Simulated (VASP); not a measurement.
# Si2SnB3 (P4/mmm) in VASP: single point with PBE

Aim: the single point of Si2SnB3 with PBE.

Everything below comes from runs of VASP 6.6.1. Logs are shortened: lines on timing, memory, paths and dates and some standing lists are left out, and cuts for length are marked.

### Step 1. The cell of the first run

It takes space group P4/mmm (No. 123, tetragonal). Conventional cell: a = 4.235 Å, b = 4.235 Å, c = 8.100 Å, α = 90.00°, β = 90.00°, γ = 90.00°. Si (site symmetry 4mm) has 1 Si at 2.24 Å and 1 Sn at 2.93 Å within 3.0 Å. Sn (site symmetry 4/mmm) has 4 B at 2.12 Å within 2.8 Å. Within 2.8 Å of B (site symmetry mmm) lie 2 Sn at 2.12 Å. B (site symmetry 4/mmm) has 8 Si at 3.20 Å and 4 B at 4.23 Å within 4.3 Å.

The cell was generated, and may not be a known phase.

### Step 2. Single point, PBE

INCAR reads:

```
SYSTEM = Si2SnB3
ALGO = Normal
EDIFF = 1E-6
ENCUT = 500
GGA = PE
GGA_COMPAT = .FALSE.
ISIF = 2
ISMEAR = 0
LASPH = .TRUE.
LCHARG = .TRUE.
LELF = .TRUE.
LREAL = .FALSE.
LVHAR = .TRUE.
LWAVE = .FALSE.
NBANDS = 24
NELM = 120
PREC = Accurate
SIGMA = 0.2
```

KPOINTS reads:

```
k-points
0
G
  5 5 3
  0 0 0
```

POSCAR reads:

```
Si2SnB3
1.0
    4.2349153416      0.0000000000      0.0000000000
    0.0000000000      4.2349153416      0.0000000000
    0.0000000000      0.0000000000      8.1004334787
Si Sn B
2 1 3
Direct
    0.5000000000      0.5000000000      0.1383038024
    0.5000000000      0.5000000000      0.8616961976
    0.5000000000      0.5000000000      0.5000000000
    0.0000000000      0.5000000000      0.5000000000
    0.5000000000      0.0000000000      0.5000000000
    0.0000000000      0.0000000000      0.0000000000
```

Potentials or basis: VASP PAW PBE potentials, release 64 (Si, Sn_d, B).

Started as:

```sh
$ cat potpaw_PBE.64/Si/POTCAR potpaw_PBE.64/Sn_d/POTCAR potpaw_PBE.64/B/POTCAR > POTCAR
$ mpirun -np 1 vasp_std > vasp.out
```

OUTCAR:

```text
SYSTEM = Si2SnB3
   EDIFF = 1E-6
   ENCUT = 500
   GGA = PE
   ISIF = 2
   ISMEAR = 0
   LASPH = .TRUE.
   LREAL = .FALSE.
   NELM = 120
   PREC = Accurate

 ion  position               nearest neighbor table
   1  0.500  0.500  0.138-   2 2.24   3 2.93
   2  0.500  0.500  0.862-   1 2.24   3 2.93
   3  0.500  0.500  0.500-   4 2.12   5 2.12   5 2.12   4 2.12   1 2.93   2 2.93
   4  0.000  0.500  0.500-   3 2.12   3 2.12
   5  0.500  0.000  0.500-   3 2.12   3 2.12
   6  0.000  0.000  0.000-

  LATTYP: Found a simple tetragonal cell.
 ALAT       =     4.2349153416
 C/A-ratio  =     1.9127734146

  Lattice vectors:

 A1 = (   4.2349153416,   0.0000000000,   0.0000000000)
 A2 = (   0.0000000000,   4.2349153416,   0.0000000000)
 A3 = (   0.0000000000,   0.0000000000,   8.1004334787)

Analysis of symmetry for initial positions (statically):
=====================================================================
 Subroutine PRICEL returns:
 Original cell was already a primitive cell.

 Routine SETGRP: Setting up the symmetry group for a
 simple tetragonal supercell.

 Subroutine GETGRP returns: Found 16 space group operations
 (whereof 16 operations were pure point group operations)
 out of a pool of 16 trial point group operations.

The static configuration has the point symmetry D_4h.

Analysis of symmetry for dynamics (positions and initial velocities):
=====================================================================
 Subroutine PRICEL returns:
 Original cell was already a primitive cell.

 Routine SETGRP: Setting up the symmetry group for a
 simple tetragonal supercell.

 Subroutine GETGRP returns: Found 16 space group operations
 (whereof 16 operations were pure point group operations)
 out of a pool of 16 trial point group operations.

The dynamic configuration has the point symmetry D_4h.

 Subroutine INISYM returns: Found 16 space group operations
 (whereof 16 operations are pure point group operations),
 and found     1 'primitive' translations

----------------------------------------------------------------------------------------

                                     Primitive cell

  volume of cell :     145.2773

  direct lattice vectors                    reciprocal lattice vectors
     4.234915342  0.000000000  0.000000000     0.236132229  0.000000000  0.000000000
     0.000000000  4.234915342  0.000000000     0.000000000  0.236132229  0.000000000
     0.000000000  0.000000000  8.100433479     0.000000000  0.000000000  0.123450184

  length of vectors
[... 81 lines left out ...]
   IBRION =     -1    ionic relax: 0-MD 1-quasi-New 2-CG
   NFREE  =      0    steps in history (QN), initial steepest desc. (CG)
   ISIF   =      2    stress and relaxation
   ISYM   =      2    0-nonsym 1-usesym 2-fastsym
   POTIM  = 0.5000    time-step for ionic-motion
   TEBEG  =    0.0;   TEEND  =   0.0 temperature during run
   PSTRESS=    0.0 pullay stress
   NELECT =      31.0000    total number of electrons
   NUPDOWN=      -1.0000    fix difference up-down
   EMIN   =  10.00;   EMAX   =-10.00  energy-range for DOS
   EFERMI =   0.00;   METHOD = LEGACY
   ISMEAR =     0;   SIGMA  =   0.20  broadening in eV -4-tet -1-fermi 0-gaus
   EFERMI_NEDOS =   21; number of points for ismear=-14 and -15
   IALGO  =     38    algorithm
   IMIX   =      4    mixing-type and parameters
     AMIX     =   0.40;   BMIX     =  1.00
     AMIX_MAG =   1.60;   BMIX_MAG =  1.00
  volume/ion in A,a.u.               =      24.21       163.40
  Fermi-wavevector in a.u.,A,eV,Ry     =   0.978279  1.848680 13.021186  0.957030
  Thomas-Fermi vector in A             =   2.109042
   LORBIT       =      0    0 simple, 1 ext, 2 COOP (PROOUT), +10 PAW based schemes
   GGA     = PE    functional components
   LHFCALC =     F    Hartree Fock is set to
   AEXX    =    0.0000 exact exchange contribution
   IVDW    =     0    specifies the selected vdW correction
   LEPSILON=     F    determine dielectric tensor
   LRPA    =     F    only Hartree local field effects (RPA)
 non-spin polarized calculation
 Gauss-broadening in eV      SIGMA  =   0.20
  energy-cutoff  :      500.00
  volume of cell :      145.28
 maximum number of plane-waves:      3725
 NGX is ok and might be reduce to    32

 number of electron      31.0000010 magnetization

 Free energy of the ion-electron system (eV)
  ---------------------------------------------------
  ext. energy  EPLUGINS =         0.00000000
  ---------------------------------------------------
  free energy    TOTEN  =       -19.51312325 eV

  energy without entropy =      -19.45783700  energy(sigma->0) =      -19.48548013

 E-fermi :   2.4340     XC(G=0):  -8.3642

 val. band max:        2.2076712944   @ k =   0.4000   0.2000   0.3333
 cond. band min:       2.4701051958   @ k =   0.4000   0.4000   0.3333
 fundamental gap:      0.2624339014
 Fermi energy:         2.4339822963

 k-point     1 :       0.0000    0.0000    0.0000
  band No.  band energies     occupation
      1     -19.3871      2.00000
      2     -19.2947      2.00000
      3     -19.1414      2.00000
      4     -19.1414      2.00000
      5     -19.0716      2.00000
      6      -8.7082      2.00000
[... 313 lines left out ...]
     23       6.3856      0.00000
     24       6.4642      0.00000

------------------------ aborting loop because EDIFF is reached ----------------------------------------

  FORCE on cell =-STRESS in cart. coord.  units (eV):
  Direction    XX          YY          ZZ          XY          YZ          ZX
  --------------------------------------------------------------------------------------
  -------------------------------------------------------------------------------------
  Total        0.1454787      0.1454787      0.0139764      0.0000000      0.0000000      0.0000000
  in kB        1.6043981      1.6043981      0.1541371      0.0000000      0.0000000      0.0000000
  external PRESSURE =       1.1209778 kB  Pullay stress =       0.0000000 kB

 VOLUME and BASIS-vectors are now :
 -----------------------------------------------------------------------------
  energy-cutoff  :      500.00
  volume of cell :      145.28
      direct lattice vectors                 reciprocal lattice vectors
     4.234915342  0.000000000  0.000000000     0.236132229  0.000000000  0.000000000
     0.000000000  4.234915342  0.000000000     0.000000000  0.236132229  0.000000000
     0.000000000  0.000000000  8.100433479     0.000000000  0.000000000  0.123450184

 POSITION                                       TOTAL-FORCE (eV/Angst)
 -----------------------------------------------------------------------------------
      2.11746      2.11746      1.12032         0.000000     -0.000000     -0.007302
      2.11746      2.11746      6.98011         0.000000      0.000000      0.007302
      2.11746      2.11746      4.05022         0.000000      0.000000      0.000000
      0.00000      2.11746      4.05022         0.000000      0.000000      0.000000
      2.11746      0.00000      4.05022         0.000000      0.000000      0.000000
      0.00000      0.00000      0.00000         0.000000      0.000000      0.000000
 -----------------------------------------------------------------------------------
    total drift:                                0.000000      0.000000     -0.000000

  FREE ENERGIE OF THE ION-ELECTRON SYSTEM (eV)
  ---------------------------------------------------
  free  energy   TOTEN  =       -19.5131232550 eV

  energy  without entropy=      -19.4578369959  energy(sigma->0) =      -19.48548013
```

OSZICAR:

```text
N       E                     dE             d eps       ncg     rms          rms(c)
DAV:   1     0.174070209207E+03    0.17407E+03   -0.12837E+04   576   0.118E+03
DAV:   2    -0.552003969020E+00   -0.17462E+03   -0.16495E+03   600   0.294E+02
DAV:   3    -0.196348885412E+02   -0.19083E+02   -0.18172E+02   776   0.919E+01
DAV:   4    -0.203854513973E+02   -0.75056E+00   -0.73714E+00   640   0.194E+01
DAV:   5    -0.204126794460E+02   -0.27228E-01   -0.27162E-01   912   0.360E+00    0.705E+00
DAV:   6    -0.200576966432E+02    0.35498E+00   -0.39657E+00   800   0.749E+00    0.428E+00
DAV:   7    -0.195518686639E+02    0.50583E+00   -0.16096E+00   792   0.427E+00    0.256E+00
DAV:   8    -0.195194463493E+02    0.32422E-01   -0.28331E-01   808   0.286E+00    0.605E-01
DAV:   9    -0.195139548231E+02    0.54915E-02   -0.31644E-02   688   0.855E-01    0.251E-01
DAV:  10    -0.195130471596E+02    0.90766E-03   -0.47431E-03   792   0.350E-01    0.107E-01
DAV:  11    -0.195130947997E+02   -0.47640E-04   -0.74125E-04   696   0.115E-01    0.364E-02
DAV:  12    -0.195131184691E+02   -0.23669E-04   -0.66839E-05   712   0.390E-02    0.108E-02
DAV:  13    -0.195131216654E+02   -0.31962E-05   -0.86357E-06   696   0.146E-02    0.681E-03
DAV:  14    -0.195131232135E+02   -0.15481E-05   -0.34393E-06   640   0.762E-03    0.179E-03
DAV:  15    -0.195131232550E+02   -0.41530E-07   -0.33629E-07   384   0.329E-03
   1 F= -.19513123E+02 E0= -.19485480E+02  d E =-.552863E-01
```

stdout:

```text
POSCAR found type information on POSCAR SiSnB
 POSCAR found :  3 types and       6 ions
 scaLAPACK will be used
 LDA part: xc-table for (Slater+PW92), standard interpolation
 POSCAR, INCAR and KPOINTS ok, starting setup
 FFT: planning ... GRIDC
 FFT: planning ... GRID_SOFT
 FFT: planning ... GRID
 WAVECAR not read
 entering main loop
```

Wall time 49 s (1 thread of Intel Xeon (Emerald Rapids), shared host); peak memory 0.24 GiB.

Results:

```
Free energy            : -19.5131 eV
Pressure               : 0.1 GPa
Largest force          : 0.007 eV/Å
Band gap on the k mesh : zero (an odd number of electrons rules out a gap without spin polarisation)
```

Forces in eV/Å, atoms in the order of the input:
```
Si   0.000  0.000 -0.007
Si   0.000  0.000  0.007
Sn   0.000  0.000  0.000
B    0.000  0.000  0.000
B    0.000  0.000  0.000
B    0.000  0.000  0.000
```

Stress tensor (GPa, compression positive):
```
0.16 0.00 0.00
0.00 0.16 0.00
0.00 0.00 0.02
```

Caveat: spin-orbit coupling is left out, which moves the levels of the heavy elements; an odd number of electrons without spin polarisation forces a metal; a magnetic or distorted state may lie lower.

The gap in the log of VASP goes by the Fermi energy; the results here count the filled bands.